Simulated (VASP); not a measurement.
# W4N in VASP: relaxation of the atoms with PBE

Aim: the relaxation of the atoms of W4N with PBE.

Program: VASP 6.6.1. These are calculated values, not measurements. Logs are shortened: lines on timing, memory, paths and dates and some standing lists are left out, and cuts for length are marked.

### Step 1. The cell of the first run

The cell holds a slab with vacuum, 5 atoms: a = 3.184 Å, b = 3.184 Å, c = 20.143 Å, α = 90.00°, β = 90.00°, γ = 90.00°.

### Step 2. Relaxation of the atoms, PBE

Input file INCAR:

```
SYSTEM = W4N
ALGO     = Fast           ! electronic algorithm
DIPOL    = 0.5 0.5 0.350
EDIFF    = 1E-7           ! SCF threshold, eV
EDIFFG   = -0.025         ! ionic threshold
ENCUT    = 520            ! plane-wave cutoff, eV
GGA      = PE             ! functional
IBRION   = 2              ! ionic algorithm
IDIPOL   = 3            
ISIF     = 2              ! what is computed and relaxed
ISMEAR   = 0              ! smearing method
LASPH    = .TRUE.         ! aspherical terms in the spheres
LCHARG   = .FALSE.        ! write CHGCAR
LDIPOL   = .TRUE.       
LREAL    = .FALSE.        ! projectors in reciprocal space
LWAVE    = .FALSE.        ! write WAVECAR
NELM     = 80             ! most SCF steps
NSW      = 36             ! ionic steps
PREC     = Accurate       ! precision mode
SIGMA    = 0.1            ! smearing width, eV
```

Input file KPOINTS:

```
k-points
0
G
  8 8 1
  0 0 0
```

Input file POSCAR:

```
W4N
1.0
    3.1836991688      0.0000000000      0.0000000000
    0.0000000000      3.1836991688      0.0000000000
    0.0000000000      0.0000000000     20.1425775749
W N
4 1
Selective dynamics
Direct
    0.5000000000      0.5000000000      0.1985843165  F F F
    0.0000000000      0.0000000000      0.2776134069  F F F
    0.5000000000      0.5000000000      0.3599451800  F F F
    0.0000000000      0.0000000000      0.4290700901  F F F
    0.1250000000      0.5000000000      0.4866595419  F F T
```

Potentials or basis: VASP PAW PBE potentials, release 64 (W_sv, N).

Started as:

```bash
cat potpaw_PBE.64/W_sv/POTCAR potpaw_PBE.64/N/POTCAR > POTCAR
mpirun -np 1 vasp_std > vasp.out
```

OUTCAR:

```text
SYSTEM = W4N
   EDIFF = 1E-7
   EDIFFG = -0.025
   ENCUT = 520
   GGA = PE
   IBRION = 2
   ISIF = 2
   ISMEAR = 0
   LASPH = .TRUE.
   LREAL = .FALSE.
   NELM = 80
   NSW = 36
   PREC = Accurate

 ion  position               nearest neighbor table
   1  0.500  0.500  0.199-   2 2.76   2 2.76   2 2.76   2 2.76   3 3.25
   2  0.000  0.000  0.278-   1 2.76   1 2.76   1 2.76   1 2.76   3 2.80   3 2.80   3 2.80   3 2.80
                             4 3.05
   3  0.500  0.500  0.360-   4 2.65   4 2.65   4 2.65   4 2.65   2 2.80   2 2.80   2 2.80   2 2.80
                             1 3.25
   4  0.000  0.000  0.429-   5 2.01   5 2.01   3 2.65   3 2.65   3 2.65   3 2.65   2 3.05
   5  0.125  0.500  0.487-   4 2.01   4 2.01

  LATTYP: Found a simple tetragonal cell.
 ALAT       =     3.1836991688
 C/A-ratio  =     6.3267841925

  Lattice vectors:

 A1 = (   3.1836991688,   0.0000000000,   0.0000000000)
 A2 = (   0.0000000000,   3.1836991688,   0.0000000000)
 A3 = (   0.0000000000,   0.0000000000,  20.1425775749)

Analysis of symmetry for initial positions (statically):
=====================================================================
 Subroutine PRICEL returns:
 Original cell was already a primitive cell.

 Routine SETGRP: Setting up the symmetry group for a
 simple tetragonal supercell.

 Subroutine GETGRP returns: Found  2 space group operations
 (whereof  2 operations were pure point group operations)
 out of a pool of 16 trial point group operations.

The static configuration has the point symmetry C_1h.

Analysis of symmetry for dynamics (positions and initial velocities):
=====================================================================
 Subroutine PRICEL returns:
 Original cell was already a primitive cell.

 Routine SETGRP: Setting up the symmetry group for a
 simple tetragonal supercell.

 Subroutine GETGRP returns: Found  2 space group operations
 (whereof  2 operations were pure point group operations)
 out of a pool of 16 trial point group operations.

The dynamic configuration has the point symmetry C_1h.

Analysis of constrained symmetry for selective dynamics:
=====================================================================
 Subroutine PRICEL returns:
 Original cell was already a primitive cell.

 Routine SETGRP: Setting up the symmetry group for a
 simple tetragonal supercell.

 Subroutine GETGRP returns: Found  2 space group operations
 (whereof  2 operations were pure point group operations)
 out of a pool of 16 trial point group operations.

The constrained configuration has the point symmetry C_1h.

 Subroutine INISYM returns: Found  2 space group operations
 (whereof  2 operations are pure point group operations),
 and found     1 'primitive' translations

----------------------------------------------------------------------------------------

                                     Primitive cell

  volume of cell :     204.1640

  direct lattice vectors                    reciprocal lattice vectors
     3.183699169  0.000000000  0.000000000     0.314100029  0.000000000  0.000000000
     0.000000000  3.183699169  0.000000000     0.000000000  0.314100029  0.000000000
     0.000000000  0.000000000 20.142577575     0.000000000  0.000000000  0.049646079

  length of vectors
     3.183699169  3.183699169 20.142577575     0.314100029  0.314100029  0.049646079

  position of ions in fractional coordinates (direct lattice)
     0.500000000  0.500000000  0.198584317
     0.000000000  0.000000000  0.277613407
     0.500000000  0.500000000  0.359945180
     0.000000000  0.000000000  0.429070090
     0.125000000  0.500000000  0.486659542

  ion indices of the primitive-cell ions
   primitive index   ion index
                 1           1
                 2           2
                 3           3
                 4           4
                 5           5

----------------------------------------------------------------------------------------

 KPOINTS: k-points

Automatic generation of k-mesh.
 Grid dimensions read from file:
 generate k-points for:    8    8    1

 Generating k-lattice:

  Cartesian coordinates                     Fractional coordinates (reciprocal lattice)
     0.039262504  0.000000000  0.000000000     0.125000000  0.000000000  0.000000000
     0.000000000  0.039262504  0.000000000     0.000000000  0.125000000  0.000000000
     0.000000000  0.000000000  0.049646079     0.000000000  0.000000000  1.000000000

  Length of vectors
     0.039262504  0.039262504  0.049646079

  Shift w.r.t. Gamma in fractional coordinates (k-lattice)
     0.000000000  0.000000000  0.000000000

 Subroutine IBZKPT returns following result:
 ===========================================

 Found     25 irreducible k-points:

 Following reciprocal coordinates:
            Coordinates               Weight
  0.000000  0.000000  0.000000      1.000000
  0.125000  0.000000  0.000000      2.000000
  0.000000  0.125000  0.000000      2.000000
  0.250000  0.000000  0.000000      2.000000
  0.000000  0.250000  0.000000      2.000000
  0.375000  0.000000  0.000000      2.000000
[... 16 lines left out ...]
  0.500000  0.375000  0.000000      2.000000
 -0.375000  0.500000  0.000000      2.000000
   k-points           NKPTS =     25   k-points in BZ     NKDIM =     25   number of bands    NBANDS=     36
   number of dos      NEDOS =    301   number of ions     NIONS =      5
   total plane-waves  NPLWV =  86400
   dimension x,y,z NGX =    24 NGY =   24 NGZ =  150
   dimension x,y,z NGXF=    48 NGYF=   48 NGZF=  300
   ions per type =               4   1
   NGX,Y,Z   is equivalent  to a cutoff of  12.53, 12.53, 12.38 a.u.
   NGXF,Y,Z  is equivalent  to a cutoff of  25.06, 25.06, 24.76 a.u.
 SYSTEM =  W4N
   PREC   = accura    normal or accurate (medium, high low for compatibility)
   ISTART =      0    job   : 0-new  1-cont  2-samecut
   ICHARG =      2    charge: 1-file 2-atom 10-const
   ISPIN  =      1    spin polarized calculation?
   LNONCOLLINEAR =      F non collinear calculations
   LSORBIT =      F    spin-orbit coupling
   LASPH  =      T    aspherical Exc in radial PAW
   ENCUT  =  520.0 eV  38.22 Ry    6.18 a.u.   5.92  5.92 37.45*2*pi/ulx,y,z
   NELM   =     80;   NELMIN=  2; NELMDL= -5     # of ELM steps
   EDIFF  = 0.1E-06   stopping-criterion for ELM
   LREAL  =      F    real-space projection
   EDIFFG = -.3E-01   stopping-criterion for IOM
   NSW    =     36    number of steps for IOM
   IBRION =      2    ionic relax: 0-MD 1-quasi-New 2-CG
   NFREE  =      1    steps in history (QN), initial steepest desc. (CG)
   ISIF   =      2    stress and relaxation
   ISYM   =      2    0-nonsym 1-usesym 2-fastsym
   POTIM  = 0.5000    time-step for ionic-motion
   TEBEG  =    0.0;   TEEND  =   0.0 temperature during run
   PSTRESS=    0.0 pullay stress
   NELECT =      61.0000    total number of electrons
   NUPDOWN=      -1.0000    fix difference up-down
   EMIN   =  10.00;   EMAX   =-10.00  energy-range for DOS
   EFERMI =   0.00;   METHOD = LEGACY
   ISMEAR =     0;   SIGMA  =   0.10  broadening in eV -4-tet -1-fermi 0-gaus
   EFERMI_NEDOS =   21; number of points for ismear=-14 and -15
   IALGO  =     68    algorithm
   IMIX   =      4    mixing-type and parameters
     AMIX     =   0.40;   BMIX     =  1.00
     AMIX_MAG =   1.60;   BMIX_MAG =  1.00
  volume/ion in A,a.u.               =      40.83       275.55
  Fermi-wavevector in a.u.,A,eV,Ry     =   1.094439  2.068191 16.297028  1.197798
  Thomas-Fermi vector in A             =   2.230744
   LORBIT       =      0    0 simple, 1 ext, 2 COOP (PROOUT), +10 PAW based schemes
   GGA     = PE    functional components
   LHFCALC =     F    Hartree Fock is set to
   AEXX    =    0.0000 exact exchange contribution
   IVDW    =     0    specifies the selected vdW correction
   LEPSILON=     F    determine dielectric tensor
   LRPA    =     F    only Hartree local field effects (RPA)
 conjugate gradient relaxation of ions
 non-spin polarized calculation
 RMM-DIIS sequential band-by-band and
 Gauss-broadening in eV      SIGMA  =   0.10
  energy-cutoff  :      520.00
  volume of cell :      204.16
 maximum number of plane-waves:      5576
   NGX = 11   NGY = 11   NGZ = 75

 dipolmoment           0.000000      0.000000     -0.030472 electrons x Angstroem

--------------------------------------- Ionic step        1  -------------------------------------------

 number of electron      60.9999990 magnetization

 Free energy of the ion-electron system (eV)
  ---------------------------------------------------
  ext. energy  EPLUGINS =         0.00000000
  ---------------------------------------------------
  free energy    TOTEN  =       -55.26385906 eV

  energy without entropy =      -55.24954072  energy(sigma->0) =      -55.25669989

------------------------ aborting loop because EDIFF is reached ----------------------------------------

  FORCE on cell =-STRESS in cart. coord.  units (eV):
  Direction    XX          YY          ZZ          XY          YZ          ZX
  --------------------------------------------------------------------------------------
  -------------------------------------------------------------------------------------
  Total       -0.2549740     -6.2827853     -3.3435557      0.0000000      0.0000000      0.2472805
  in kB       -2.0009090    -49.3041762    -26.2385633      0.0000000      0.0000000      1.9405341
  external PRESSURE =     -25.8478828 kB  Pullay stress =       0.0000000 kB
[... 63 lines left out ...]
  energy  without entropy=      -55.4467426253  energy(sigma->0) =      -55.45321786

--------------------------------------- Ionic step        3  -------------------------------------------

 number of electron      60.9999990 magnetization

 dipolmoment           0.000000      0.000000      0.092553 electrons x Angstroem

 Free energy of the ion-electron system (eV)
  ---------------------------------------------------
  ext. energy  EPLUGINS =         0.00000000
  ---------------------------------------------------
  free energy    TOTEN  =       -55.49228914 eV

  energy without entropy =      -55.47928941  energy(sigma->0) =      -55.48578928

 E-fermi :   0.5509     XC(G=0):  -5.6680

 val. band max:        0.5180216576   @ k =   0.5000   0.0000   0.0000
 cond. band min:       0.5885794431   @ k =   0.3750   0.3750   0.0000
 fundamental gap:      0.0705577856
 Fermi energy:         0.5509331729

 k-point     1 :       0.0000    0.0000    0.0000
  band No.  band energies     occupation
      1     -73.6545      2.00000
      2     -73.4836      2.00000
      3     -73.3791      2.00000
      4     -73.3318      2.00000
      5     -38.1867      2.00000
      6     -38.0926      2.00000
[... 925 lines left out ...]
     35       2.4223      0.00000
     36       3.0570      0.00000

 [... further k-points ...]

------------------------ aborting loop because EDIFF is reached ----------------------------------------

 vacuum level on the upper side and lower side of the slab       (xc-potential included)         0.665        -0.985

  FORCE on cell =-STRESS in cart. coord.  units (eV):
  Direction    XX          YY          ZZ          XY          YZ          ZX
  --------------------------------------------------------------------------------------
  -------------------------------------------------------------------------------------
  Total        0.5779130     -1.0806050     -0.3086362      0.0000000      0.0000000      1.2700093
  in kB        4.5351736     -8.4800510     -2.4220235      0.0000000      0.0000000      9.9664019
  external PRESSURE =      -2.1223003 kB  Pullay stress =       0.0000000 kB

 VOLUME and BASIS-vectors are now :
 -----------------------------------------------------------------------------
  energy-cutoff  :      520.00
  volume of cell :      204.16
      direct lattice vectors                 reciprocal lattice vectors
     3.183699169  0.000000000  0.000000000     0.314100029  0.000000000  0.000000000
     0.000000000  3.183699169  0.000000000     0.000000000  0.314100029  0.000000000
     0.000000000  0.000000000 20.142577575     0.000000000  0.000000000  0.049646079
[... 11 lines left out ...]
  FREE ENERGIE OF THE ION-ELECTRON SYSTEM (eV)
  ---------------------------------------------------
  free  energy   TOTEN  =       -55.4922891379 eV

  energy  without entropy=      -55.4792894149  energy(sigma->0) =      -55.48578928

 reached required accuracy - stopping structural energy minimisation

 vacuum level on the upper side and lower side of the slab         6.201         4.499
```

Wall time 16 min (1 thread of Oxide Virtual Turin-like, shared host); peak memory 0.35 GiB.

What came out:

```
Free energy               : -55.4923 eV
Energy gained by relaxing : 45.7 meV/atom
Ionic steps               : 3
Band gap on the k mesh    : zero (an odd number of electrons rules out a gap without spin polarisation)
```

Step by step:
```tsv
step	energy change (eV)	largest force on free atoms (eV/Å)	pressure (GPa)
1	0.0000	2.3870	-2.58
2	-0.1958	0.9606	-1.16
3	-0.2284	0.0144	-0.21
```

Final structure:
```cif
data_structure
_symmetry_space_group_name_H-M 'P 1'
_symmetry_Int_Tables_number 1
_cell_length_a 3.1837
_cell_length_b 3.1837
_cell_length_c 20.1426
_cell_angle_alpha 90.000
_cell_angle_beta 90.000
_cell_angle_gamma 90.000
_cell_volume 204.16
loop_
_atom_site_label
_atom_site_type_symbol
_atom_site_fract_x
_atom_site_fract_y
_atom_site_fract_z
_atom_site_occupancy
W1 W 0.50000 0.50000 0.19858 1
W2 W 0.00000 0.00000 0.27761 1
W3 W 0.50000 0.50000 0.35995 1
W4 W 0.00000 0.00000 0.42907 1
N1 N 0.12500 0.50000 0.47767 1
```

Caveat: spin-orbit coupling is left out, which moves the levels of the heavy elements.
